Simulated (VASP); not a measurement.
Crystal: YAu.

```xyz
2
Lattice="3.5590 0.0000 0.0000 0.0000 3.5590 0.0000 0.0000 0.0000 3.5590" Properties=species:S:1:pos:R:3 pbc="T T T"
Y     1.7795    1.7795    1.7795
Au    0.0000    0.0000    0.0000
```

Base run:

* Program: VASP 6.6.1
* Functional: LDA
* Potentials or basis: VASP PAW LDA potentials, release 64 (Y_sv, Au)
* Cutoff: 500 eV
* k mesh: 9 × 9 × 9
* Occupations: methfessel-paxton, width 0.1 eV
* Spin: no spin polarisation

Its results: pressure -3.5 GPa.

**Question.** The run is repeated on the same cell with these changes: spin from no spin polarisation to non-collinear spin, zero start, spin-orbit coupling; further incar settings from ALGO = Normal; EDIFF = 1e-06; NBANDS = 18 to ALGO = Normal; EDIFF = 1e-06; NBANDS = 34. What comes out?

**Answer.** Pressure -4.0 GPa; net moment 0.00 μB per cell.

Caveats: the cell stands under tension.

Wall times with 2 atoms in the input: LDA single point, 30 s; LDA single point with spin-orbit coupling, 2.1 min. They ran on one MPI rank of Intel Xeon (Emerald Rapids). Each time covers all that its run computed. The hosts were shared with other jobs, which can slow a run.
